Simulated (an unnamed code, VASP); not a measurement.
Two plane-wave programs on Na2Se3

```
Na Se
1.0
     1.96323    1.13347    9.10058
    -1.96323    1.13347    9.10058
     0.00000   -2.26694    9.10058
Na Se
2 3
Direct
  0.40000 0.40000 0.40000
  0.60000 0.60000 0.60000
  0.00000 0.00000 0.00000
  0.20950 0.20950 0.20950
  0.79050 0.79050 0.79050
```

Alike in both runs: task single point; functional PBE; k mesh 6 × 6 × 6; occupations gaussian, width 0.1 eV; no spin polarisation.

|  | VASP | unnamed code |
| --- | --- | --- |
| version | VASP 6.6.1 | unnamed code |
| potentials or method | VASP PAW PBE potentials, release 64 (Na_pv, Se) | scalar-relativistic, plane waves, PAW |
| plane-wave cutoff (eV) | 500 | 420 |
| valence electrons in the cell | 32 | 66 |

The unnamed code gave:

```
gap on the k mesh at the Fermi level (eV)                     : none
pressure (GPa)                                                : 1.3
traceless stress, the component that is largest in VASP (GPa) : -2.15
rms of the force components (eV/Å)                            : 0.724
```

Problem. Which values does VASP return?

Solution. gap on the k mesh at the Fermi level (eV): none; pressure (GPa): 1.4; traceless stress, the component that is largest in VASP (GPa): -2.15; rms of the force components (eV/Å): 0.726.

Atom by atom the forces differ by 0.002 eV/Å (rms over components). A gap of «none» marks a metal or a gap that the smearing closes. The functional is the same, so the differences come from potentials, cutoffs and numerics. VASP's potentials hold 32 valence electrons a cell and the unnamed code's 66, so a difference there can come from the potentials and not from the codes.

Time and hardware:

- unnamed code: 9.3 s of wall time on 1 thread of an Arm Neoverse V1, started by `dft run input.yaml --threads 1 --pin off --max-ram 2560MiB --backend cpu --events-out ev --progress --plain --runs-dir out`.

Each run was timed once on a shared host, so it is rough. A run may also have computed things that aren't shown. The unnamed code was a development build.
